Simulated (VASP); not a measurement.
# Sb (Im-3m) in VASP: settings compared

The runs below take Sb through single point, with LDA, r2SCAN+D4, r2SCAN.

All numbers are computed with VASP 6.6.1; they aren't measurements. Logs are shortened: lines on timing, memory, paths and dates and some standing lists are left out, and cuts for length are marked.

### 1 The cell of the first run

The structure is cubic, space group Im-3m (No. 229). Conventional cell: a = 3.792 Å, b = 3.792 Å, c = 3.792 Å, α = 90.00°, β = 90.00°, γ = 90.00°. Sb (site symmetry m-3m) has 14 Sb at 3.28 to 3.79 Å within 4.3 Å.

This isn't the form of Sb at room conditions, which is rhombohedral.

### 2 Single point, LDA

File INCAR:

```
SYSTEM = Sb
PREC = Accurate
ENCUT = 500
EDIFF = 1E-6
ISMEAR = -1
SIGMA = 0.05
LREAL = .False.
LASPH = .True.
NELM = 120
ALGO = Normal
ISIF = 2
LWAVE = .False.
LCHARG = .False.
GGA = CA
NBANDS = 8
GGA_COMPAT = .False.
```

File KPOINTS:

```
regular mesh
0
Gamma
  17 17 17
  0 0 0
```

File POSCAR:

```
Sb
1.0
   -1.8959232765      1.8959232765      1.8959232765
    1.8959232765     -1.8959232765      1.8959232765
    1.8959232765      1.8959232765     -1.8959232765
Sb
1
Direct
    0.0000000000      0.0000000000      0.0000000000
```

Potentials or basis: VASP PAW LDA potentials, release 64 (Sb).

The run is started by

```bash
$ cat potpaw_LDA.64/Sb/POTCAR > POTCAR
$ mpirun -np 1 vasp_std > vasp.out
```

OUTCAR:

```text
SYSTEM = Sb
   PREC = Accurate
   ENCUT = 500
   EDIFF = 1E-6
   ISMEAR = -1
   LREAL = .False.
   LASPH = .True.
   NELM = 120
   ISIF = 2
   GGA = CA

 ion  position               nearest neighbor table
   1  0.000  0.000  0.000-

  LATTYP: Found a body centered cubic cell.
 ALAT       =     3.7918465530

  Lattice vectors:

 A1 = (  -1.8959232765,   1.8959232765,   1.8959232765)
 A2 = (   1.8959232765,  -1.8959232765,   1.8959232765)
 A3 = (   1.8959232765,   1.8959232765,  -1.8959232765)

Analysis of symmetry for initial positions (statically):
=====================================================================
 Subroutine PRICEL returns:
 Original cell was already a primitive cell.

 Routine SETGRP: Setting up the symmetry group for a
 body centered cubic supercell.

 Subroutine GETGRP returns: Found 48 space group operations
 (whereof 48 operations were pure point group operations)
 out of a pool of 48 trial point group operations.

The static configuration has the point symmetry O_h .

Analysis of symmetry for dynamics (positions and initial velocities):
=====================================================================
 Subroutine PRICEL returns:
 Original cell was already a primitive cell.

 Routine SETGRP: Setting up the symmetry group for a
 body centered cubic supercell.

 Subroutine GETGRP returns: Found 48 space group operations
 (whereof 48 operations were pure point group operations)
 out of a pool of 48 trial point group operations.

The dynamic configuration has the point symmetry O_h .

 Subroutine INISYM returns: Found 48 space group operations
 (whereof 48 operations are pure point group operations),
 and found     1 'primitive' translations

----------------------------------------------------------------------------------------

                                     Primitive cell

  volume of cell :      27.2598

  direct lattice vectors                    reciprocal lattice vectors
    -1.895923277  1.895923277  1.895923277     0.000000000  0.263723752  0.263723752
     1.895923277 -1.895923277  1.895923277     0.263723752  0.000000000  0.263723752
     1.895923277  1.895923277 -1.895923277     0.263723752  0.263723752  0.000000000

  length of vectors
     3.283835442  3.283835442  3.283835442     0.372961707  0.372961707  0.372961707

  position of ions in fractional coordinates (direct lattice)
     0.000000000  0.000000000  0.000000000

  ion indices of the primitive-cell ions
   primitive index   ion index
                 1           1

----------------------------------------------------------------------------------------

 KPOINTS: regular mesh

Automatic generation of k-mesh.
 Grid dimensions read from file:
 generate k-points for:   17   17   17

 Generating k-lattice:

  Cartesian coordinates                     Fractional coordinates (reciprocal lattice)
     0.000000000  0.015513162  0.015513162     0.058823529  0.000000000  0.000000000
     0.015513162  0.000000000  0.015513162     0.000000000  0.058823529  0.000000000
     0.015513162  0.015513162  0.000000000     0.000000000  0.000000000  0.058823529

  Length of vectors
     0.021938924  0.021938924  0.021938924

  Shift w.r.t. Gamma in fractional coordinates (k-lattice)
     0.000000000  0.000000000  0.000000000

 Subroutine IBZKPT returns following result:
 ===========================================

 Found    165 irreducible k-points:

 Following reciprocal coordinates:
            Coordinates               Weight
  0.000000  0.000000  0.000000      1.000000
  0.058824  0.000000  0.000000     12.000000
  0.117647  0.000000  0.000000     12.000000
  0.176471  0.000000  0.000000     12.000000
  0.235294  0.000000  0.000000     12.000000
  0.294118  0.000000  0.000000     12.000000
[... 16 lines left out ...]
  0.411765  0.117647  0.000000     48.000000
  0.176471  0.176471  0.000000     24.000000
 [... further k-points ...]
   k-points           NKPTS =    165   k-points in BZ     NKDIM =    165   number of bands    NBANDS=      8
   number of dos      NEDOS =    301   number of ions     NIONS =      1
   total plane-waves  NPLWV =  13824
   dimension x,y,z NGX =    24 NGY =   24 NGZ =   24
   dimension x,y,z NGXF=    48 NGYF=   48 NGZF=   48
   ions per type =               1
   NGX,Y,Z   is equivalent  to a cutoff of  12.15, 12.15, 12.15 a.u.
   NGXF,Y,Z  is equivalent  to a cutoff of  24.30, 24.30, 24.30 a.u.
 SYSTEM =  Sb
   PREC   = accura    normal or accurate (medium, high low for compatibility)
   ISTART =      0    job   : 0-new  1-cont  2-samecut
   ICHARG =      2    charge: 1-file 2-atom 10-const
   ISPIN  =      1    spin polarized calculation?
   LNONCOLLINEAR =      F non collinear calculations
   LSORBIT =      F    spin-orbit coupling
   LASPH  =      T    aspherical Exc in radial PAW
   ENCUT  =  500.0 eV  36.75 Ry    6.06 a.u.   5.99  5.99  5.99*2*pi/ulx,y,z
   NELM   =    120;   NELMIN=  2; NELMDL= -5     # of ELM steps
   EDIFF  = 0.1E-05   stopping-criterion for ELM
   LREAL  =      F    real-space projection
   EDIFFG = 0.1E-04   stopping-criterion for IOM
   NSW    =      0    number of steps for IOM
   IBRION =     -1    ionic relax: 0-MD 1-quasi-New 2-CG
   NFREE  =      0    steps in history (QN), initial steepest desc. (CG)
   ISIF   =      2    stress and relaxation
   ISYM   =      2    0-nonsym 1-usesym 2-fastsym
   POTIM  = 0.5000    time-step for ionic-motion
   TEBEG  =    0.0;   TEEND  =   0.0 temperature during run
   PSTRESS=    0.0 pullay stress
   NELECT =       5.0000    total number of electrons
   NUPDOWN=      -1.0000    fix difference up-down
   EMIN   =  10.00;   EMAX   =-10.00  energy-range for DOS
   EFERMI =   0.00;   METHOD = LEGACY
   ISMEAR =    -1;   SIGMA  =   0.05  broadening in eV -4-tet -1-fermi 0-gaus
   EFERMI_NEDOS =   21; number of points for ismear=-14 and -15
   IALGO  =     38    algorithm
   IMIX   =      4    mixing-type and parameters
     AMIX     =   0.40;   BMIX     =  1.00
     AMIX_MAG =   1.60;   BMIX_MAG =  1.00
  volume/ion in A,a.u.               =      27.26       183.96
  Fermi-wavevector in a.u.,A,eV,Ry     =   0.930159  1.757747 11.771715  0.865197
  Thomas-Fermi vector in A             =   2.056518
   LORBIT       =      0    0 simple, 1 ext, 2 COOP (PROOUT), +10 PAW based schemes
   GGA     = CA    functional components
   LHFCALC =     F    Hartree Fock is set to
   AEXX    =    0.0000 exact exchange contribution
   IVDW    =     0    specifies the selected vdW correction
   LEPSILON=     F    determine dielectric tensor
   LRPA    =     F    only Hartree local field effects (RPA)
 non-spin polarized calculation
  energy-cutoff  :      500.00
  volume of cell :       27.26
 maximum number of plane-waves:       708
   NGX = 11   NGY = 11   NGZ = 11

 number of electron       5.0000000 magnetization

 Free energy of the ion-electron system (eV)
  ---------------------------------------------------
  ext. energy  EPLUGINS =         0.00000000
  ---------------------------------------------------
  free energy    TOTEN  =        -4.60064456 eV

  energy without entropy =       -4.59366601  energy(sigma->0) =       -4.59715529

 E-fermi :   8.1747     XC(G=0): -10.3181

 val. band max:        8.1583549823   @ k =  -0.3529   0.3529   0.2353
 cond. band min:       8.1840437105   @ k =  -0.4706  -0.4706   0.1176
 fundamental gap:      0.0256887282
 Fermi energy:         8.1746620630

 k-point     1 :       0.0000    0.0000    0.0000
  band No.  band energies     occupation
      1      -4.5939      2.00000
      2      13.4627      0.00000
      3      13.4627      0.00000
      4      13.4627      0.00000
      5      18.4316      0.00000
      6      18.4316      0.00000
      7      18.4316      0.00000
      8      20.0238      0.00000

 k-point     2 :       0.0588    0.0000    0.0000
  band No.  band energies     occupation
      1      -4.5225      2.00000
      2      12.8955      0.00000
      3      13.2282      0.00000
      4      13.4053      0.00000
      5      18.0237      0.00000
      6      18.0940      0.00000
      7      18.7351      0.00000
      8      19.4114      0.00000

 k-point     3 :       0.1176    0.0000    0.0000
  band No.  band energies     occupation
      1      -4.3090      2.00000
      2      11.5491      0.00000
      3      12.6632      0.00000
      4      13.2383      0.00000
      5      17.2635      0.00000
      6      17.3474      0.00000
      7      19.1771      0.00000
      8      19.4654      0.00000

 k-point     4 :       0.1765    0.0000    0.0000
  band No.  band energies     occupation
      1      -3.9551      2.00000
      2       9.8995      0.00000
      3      11.9832      0.00000
      4      12.9831      0.00000
      5      16.4688      0.00000
      6      16.7109      0.00000
      7      19.1007      0.00000
      8      19.7215      0.00000

 k-point     5 :       0.2353    0.0000    0.0000
  band No.  band energies     occupation
      1      -3.4652      2.00000
      2       8.1890      0.85806
      3      11.3197      0.00000
      4      12.6800      0.00000
      5      15.8127      0.00000
      6      16.1667      0.00000
      7      19.2800      0.00000
      8      20.0791      0.00000
[... 177 lines left out ...]
 k-point    22 :       0.3529    0.1176    0.0000
  band No.  band energies     occupation
      1      -1.1892      2.00000
      2       3.8803      2.00000
      3       8.6839      0.00008
      4      11.1549      0.00000
      5      15.3509      0.00000
      6      17.0115      0.00000
      7      19.7522      0.00000
      8      22.3927      0.00000

 k-point    23 :       0.4118    0.1176    0.0000
  band No.  band energies     occupation
      1      -0.6100      2.00000
      2       3.0411      2.00000
      3       8.5109      0.00240
      4      11.0453      0.00000
      5      15.2382      0.00000
      6      16.9588      0.00000
      7      20.4388      0.00000
      8      21.5674      0.00000

 k-point    24 :       0.1765    0.1765    0.0000
  band No.  band energies     occupation
      1      -2.7123      2.00000
      2       7.0006      2.00000
      3       9.1346      0.00000
      4      11.6056      0.00000
      5      16.2912      0.00000
      6      17.1644      0.00000
      7      19.5707      0.00000
      8      20.5266      0.00000

 [... further k-points ...]

------------------------ aborting loop because EDIFF is reached ----------------------------------------

  FORCE on cell =-STRESS in cart. coord.  units (eV):
  Direction    XX          YY          ZZ          XY          YZ          ZX
  --------------------------------------------------------------------------------------
  -------------------------------------------------------------------------------------
  Total       -0.6844489     -0.6844489     -0.6844489      0.0000000      0.0000000     -0.0000000
  in kB      -40.2280821    -40.2280821    -40.2280821      0.0000000      0.0000000     -0.0000000
  external PRESSURE =     -40.2280821 kB  Pullay stress =       0.0000000 kB

 VOLUME and BASIS-vectors are now :
 -----------------------------------------------------------------------------
  energy-cutoff  :      500.00
  volume of cell :       27.26
      direct lattice vectors                 reciprocal lattice vectors
    -1.895923277  1.895923277  1.895923277     0.000000000  0.263723752  0.263723752
     1.895923277 -1.895923277  1.895923277     0.263723752  0.000000000  0.263723752
     1.895923277  1.895923277 -1.895923277     0.263723752  0.263723752  0.000000000

 POSITION                                       TOTAL-FORCE (eV/Angst)
 -----------------------------------------------------------------------------------
      0.00000      0.00000      0.00000         0.000000      0.000000      0.000000
 -----------------------------------------------------------------------------------
    total drift:                                0.000000      0.000000      0.000000

  FREE ENERGIE OF THE ION-ELECTRON SYSTEM (eV)
  ---------------------------------------------------
  free  energy   TOTEN  =        -4.6006445627 eV

  energy  without entropy=       -4.5936660131  energy(sigma->0) =       -4.59715529
```

Wall time 12 s (1 thread of Intel Xeon 8481C, shared host); peak memory 0.15 GiB.

Results:

```yaml
Free_energy: -4.6006 eV
Pressure: -4.0 GPa
Band_gap_on_the_k_mesh: zero (an odd number of electrons rules out a gap without spin polarisation)
```

Caveat: the cell stands under tension; spin-orbit coupling is left out, which moves the levels of the heavy elements; an odd number of electrons without spin polarisation forces a metal; a magnetic or distorted state may lie lower.

### 3 Single point, r2SCAN+D4

POSCAR is that of step 2.

File INCAR.step1:

```
SYSTEM = Sb
PREC = Accurate
ENCUT = 550
ISMEAR = -1
SIGMA = 0.05
LREAL = .False.
LASPH = .True.
NELM = 120
NBANDS = 8
GGA = PE
ALGO = Normal
EDIFF = 1E-5
LWAVE = .True.
LCHARG = .False.
GGA_COMPAT = .False.
```

File INCAR.step2:

```
SYSTEM = Sb
PREC = Accurate
ENCUT = 550
EDIFF = 1E-6
ISMEAR = -1
SIGMA = 0.05
LREAL = .False.
LASPH = .True.
NELM = 120
ALGO = Normal
ISIF = 2
LWAVE = .False.
LCHARG = .True.
METAGGA = R2SCAN
LMIXTAU = .True.
IVDW = 13
VDW_S6 = 1.0
VDW_S8 = 0.6018749
VDW_A1 = 0.51559235
VDW_A2 = 5.77342911
LELF = .True.
LVHAR = .True.
NBANDS = 8
ISTART = 1
GGA_COMPAT = .False.
```

File KPOINTS:

```
Automatic mesh
0
Gamma
  17 17 17
  0 0 0
```

Potentials or basis: VASP PAW PBE potentials, release 64 (Sb).

The run is started by

```bash
$ cat potpaw_PBE.64/Sb/POTCAR > POTCAR
$ cp INCAR.step1 INCAR
$ mpirun -np 1 vasp_std > vasp.out
$ cp INCAR.step2 INCAR
$ mpirun -np 1 vasp_std > vasp.out
```

Wall time 87 s (1 thread of Intel Xeon 8481C, shared host); peak memory 0.19 GiB.

The run converged. Its results:

```
Free energy                : -25.5302 eV
Pressure                   : -1.8 GPa
Band gap on the k mesh     : zero (an odd number of electrons rules out a gap without spin polarisation)
Dispersion energy per atom : -0.187 eV
```

Levels at points of the mesh, in eV from the Fermi level:
| k point | band 1 | band 2 | band 3 | band 4 | band 5 | band 6 | band 7 |
| --- | --- | --- | --- | --- | --- | --- | --- |
| (0.00, 0.00, 0.00) | -13.38 | 5.66 | 5.66 | 5.66 | 10.89 | 10.89 | 10.89 |

Caveat: the PAW data sets were made with another functional, which shifts forces and pressure a little; spin-orbit coupling is left out, which moves the levels of the heavy elements; an odd number of electrons without spin polarisation forces a metal; a magnetic or distorted state may lie lower.

### 4 Single point, r2SCAN

POSCAR is that of step 3.

File INCAR.step1:

```
ALGO = Normal ; EDIFF = 1E-5
ENCUT = 550 ; GGA = PE
GGA_COMPAT = False ; ISMEAR = -1
LASPH = True ; LCHARG = False
LREAL = False ; LWAVE = True
NBANDS = 8 ; NELM = 120
PREC = Accurate ; SIGMA = 0.05
```

File INCAR.step2:

```
ALGO = Normal ; EDIFF = 1E-6
ENCUT = 550 ; GGA_COMPAT = False
ISIF = 2 ; ISMEAR = -1
ISTART = 1 ; LASPH = True
LCHARG = False ; LMIXTAU = True
LREAL = False ; LWAVE = False
METAGGA = R2SCAN ; NBANDS = 8
NELM = 120 ; PREC = Accurate
SIGMA = 0.05
```

File KPOINTS:

```
k-points
0
Gamma
  17 17 17
```

Potentials or basis: VASP PAW PBE potentials, release 64 (Sb).

The run is started by

```bash
$ cat potpaw_PBE.64/Sb/POTCAR > POTCAR
$ cp INCAR.step1 INCAR
$ mpirun -np 1 vasp_std > vasp.out
$ cp INCAR.step2 INCAR
$ mpirun -np 1 vasp_std > vasp.out
```

OUTCAR:

```text
EDIFF = 1E-6
   ENCUT = 550
   ISIF = 2
   ISMEAR = -1
   ISTART = 1
   LASPH = True
   LREAL = False
   METAGGA = R2SCAN
   NELM = 120
   PREC = Accurate

 ion  position               nearest neighbor table
   1  0.000  0.000  0.000-

  LATTYP: Found a body centered cubic cell.
 ALAT       =     3.7918465530

  Lattice vectors:

 A1 = (  -1.8959232765,   1.8959232765,   1.8959232765)
[... 442 lines left out ...]
      6      17.9234      0.00000
      7      20.4692      0.00000
      8      21.5967      0.00000

 [... further k-points ...]

------------------------ aborting loop because EDIFF is reached ----------------------------------------

  FORCE on cell =-STRESS in cart. coord.  units (eV):
  Direction    XX          YY          ZZ          XY          YZ          ZX
  --------------------------------------------------------------------------------------
  -------------------------------------------------------------------------------------
  Total       -0.1278393     -0.1278393     -0.1278393      0.0000000      0.0000000      0.0000000
  in kB       -7.5136777     -7.5136777     -7.5136777      0.0000000      0.0000000      0.0000000
  external PRESSURE =      -7.5136777 kB  Pullay stress =       0.0000000 kB

 VOLUME and BASIS-vectors are now :
 -----------------------------------------------------------------------------
  energy-cutoff  :      550.00
  volume of cell :       27.26
      direct lattice vectors                 reciprocal lattice vectors
    -1.895923277  1.895923277  1.895923277     0.000000000  0.263723752  0.263723752
     1.895923277 -1.895923277  1.895923277     0.263723752  0.000000000  0.263723752
     1.895923277  1.895923277 -1.895923277     0.263723752  0.263723752  0.000000000

 POSITION                                       TOTAL-FORCE (eV/Angst)
 -----------------------------------------------------------------------------------
      0.00000      0.00000      0.00000         0.000000     -0.000000      0.000000
 -----------------------------------------------------------------------------------
    total drift:                               -0.000000     -0.000000      0.000000

  FREE ENERGIE OF THE ION-ELECTRON SYSTEM (eV)
  ---------------------------------------------------
  free  energy   TOTEN  =       -25.3437168859 eV

  energy  without entropy=      -25.3366636728  energy(sigma->0) =      -25.34019028
```

Run time: 99 s. Hardware: 1 thread of Intel Xeon 8481C, shared host; peak memory 0.19 GiB.

What came out:

```yaml
Free_energy: -25.3437 eV
Pressure: -0.8 GPa
Band_gap_on_the_k_mesh: zero (an odd number of electrons rules out a gap without spin polarisation)
```

Levels at points of the mesh, in eV from the Fermi level:
| k point | band 1 | band 2 | band 3 | band 4 | band 5 | band 6 |
| --- | --- | --- | --- | --- | --- | --- |
| (0.00, 0.00, 0.00) | -13.38 | 5.66 | 5.66 | 5.66 | 10.89 | 10.89 |

Caveat: the PAW data sets were made with another functional, which shifts forces and pressure a little; spin-orbit coupling is left out, which moves the levels of the heavy elements; an odd number of electrons without spin polarisation forces a metal; a magnetic or distorted state may lie lower.

### 5 Overview

```tsv
level	potentials or basis	cutoff (eV)	gap on the mesh (eV)	pressure (GPa)
LDA	VASP PAW LDA potentials, release 64 (Sb)	500	none	-4.0
r2SCAN+D4	VASP PAW PBE potentials, release 64 (Sb)	550	none	-1.8
r2SCAN	VASP PAW PBE potentials, release 64 (Sb)	550	none	-0.8
```

Alike in all rows: task single point; no spin polarisation; cell as given; k mesh 17 × 17 × 17; smearing fermi-dirac 0.05 eV.

Caveats: spin-orbit coupling is left out, which moves the levels of the heavy elements; an odd number of electrons without spin polarisation forces a metal; a magnetic or distorted state may lie lower; the PAW data sets were made with another functional, which shifts forces and pressure a little (at least some runs); the cell stands under tension (at least some runs).

Total energies depend on the potentials used, so only differences within one code and one set of settings carry meaning.

The gap in the log of VASP goes by the Fermi energy; the results here count the filled bands.